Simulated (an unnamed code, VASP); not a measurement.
One calculation of NaCl, two programs

Contents of POSCAR:

```
NaCl
1.0
    0.0000000000      2.6497027965      2.8027319616
    2.8027319616      0.0000000000      2.8027319616
    2.8027319616      2.6497027965      0.0000000000
Na Cl
1 1
Direct
    0.0000000000      0.0000000000      0.0000000000
    0.5000000000      0.5000000000      0.5000000000
```

File INCAR.step1:

```
SYSTEM = NaCl
  ALGO = Normal
  EDIFF = 1E-4
  ENCUT = 520
  GGA = PE
  ISMEAR = 0
  LASPH = .TRUE.
  LCHARG = .FALSE.
  LREAL = .FALSE.
  LWAVE = .TRUE.
  NBANDS = 14
  NELM = 60
  PREC = Accurate
  SIGMA = 0.01
```

The input INCAR.step2:

```
SYSTEM = NaCl
  ALGO = Normal
  EDIFF = 1E-6
  ENCUT = 520
  ISIF = 2
  ISMEAR = 0
  ISTART = 1
  LASPH = .TRUE.
  LCHARG = .FALSE.
  LMIXTAU = .TRUE.
  LREAL = .FALSE.
  LWAVE = .FALSE.
  METAGGA = R2SCAN
  NBANDS = 14
  NELM = 60
  PREC = Accurate
  SIGMA = 0.01
```

File KPOINTS:

```
k-points
0
G
  8 8 8
  0 0 0
```

Input for the unnamed code:

```yaml
crystal:
  lattice:
    - [0.0, 2.6497027965, 2.8027319616]
    - [2.8027319616, 0.0, 2.8027319616]
    - [2.8027319616, 2.6497027965, 0.0]
  atoms:
    - { symbol: Na, position: [0.0, 0.0, 0.0] }
    - { symbol: Cl, position: [0.5, 0.5, 0.5] }
kpoints:
  mp_grid: { grid: [8, 8, 8] }
  band_path:
    path:
      - [0.0, 0.0, 0.0]
      - [0.5, 0.0, 0.5]
      - [0.625, 0.25, 0.625]
      - [0.375, 0.375, 0.75]
      - [0.5, 0.5, 0.5]
      - [0.5, 0.25, 0.75]
    npoints: 1
hamiltonian:
  xc: r2scan
scf:
  occupations: { method: fixed }
  n_extra_bands: 4
output:
  forces: true
  stress: true
  eigenvalues: true
  write_density: true
  write_potential: true
  elf: true
  volumetric_format: npy
```

Change from the starting cell: uniaxial_y strain -5.5%.

Alike in both runs: task single point; functional r2SCAN; k mesh 8 × 8 × 8; no spin polarisation.

```csv
,VASP,unnamed code
version,VASP 6.6.1,unnamed code
potentials or method,"VASP PAW PBE potentials, release 64 (Na_pv, Cl)","plane waves, PAW"
plane-wave cutoff (eV),520,500
occupations,"gaussian, width 0.01 eV",fixed
valence electrons in the cell,14,16
```

The unnamed code gave:

```
gap on the k mesh at the Fermi level (eV)                     : 6.21
pressure (GPa)                                                : 2.1
traceless stress, the component that is largest in VASP (GPa) : 2.66
```

Q: Estimate VASP's values.

A: gap on the k mesh at the Fermi level (eV): 6.23; pressure (GPa): 1.9; traceless stress, the component that is largest in VASP (GPa): 2.66.

VASP's potentials were made for PBE, not for r2SCAN. VASP's potentials hold 14 valence electrons a cell and the unnamed code's 16, so a difference there can come from the potentials and not from the codes.

Run times:

|  | unnamed code | VASP |
| --- | --- | --- |
| wall time | 2.5 s | not given |
| run on | 4 threads | 1 core |
| processor | Arm Neoverse N1 | Intel Xeon Platinum 8259CL (Skylake/Cascade Lake) |
| launch command | `dft run input.yaml --threads 4 --pin off --max-ram 5529MiB --backend cpu --events-out ev --progress --plain --runs-dir out` | `mpirun -np 1 vasp_std > vasp.out` |

Each run was timed once on a shared host, so it is rough. A run may also have computed things that aren't shown. The unnamed code was a development build.
